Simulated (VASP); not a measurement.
A run of VASP 6.6.1 is set up as follows.

The input INCAR:

```
ALGO = Normal
EDIFF = 1E-6
ENCUT = 510
GGA = CA
GGA_COMPAT = F
ISIF = 2
ISMEAR = -1
LASPH = T
LCHARG = F
LREAL = F
LWAVE = F
NBANDS = 38
NELM = 120
PREC = Accurate
SIGMA = 0.05
```

File KPOINTS:

```
k-points
0
Gamma
  8 8 6
```

The input POSCAR:

```
As
1.0
    1.8127513088     -5.4630861361      0.0000000000
    1.8127513088      5.4630861361      0.0000000000
    0.0000000000      0.0000000000      4.4399990961
As
4
Direct
    0.3900000000      0.6100000000      0.5600000000
    0.8900000000      0.1100000000      0.9400000000
    0.6100000000      0.3900000000      0.4400000000
    0.1100000000      0.8900000000      0.0600000000
```

Potentials or basis: VASP PAW LDA potentials, release 64 (As_d).

Command:

```console
$ cat potpaw_LDA.64/As_d/POTCAR > POTCAR
$ mpirun -np 1 vasp_std > vasp.out
```

(1) What does it give for the band gap on the k mesh?

(2) Predict the largest force.

(3) What does it give for the pressure?

Answers

(1) zero (bands 30 and 31 overlap by 0.02 eV).

(2) 0.141 eV/Å.

(3) -0.2 GPa.

Cost: the LDA single point behind this (4 atoms in its input) took 6.1 min of wall time on one MPI rank of Intel Xeon 6975P-C (Granite Rapids). The host was shared with other jobs, which can slow a run.
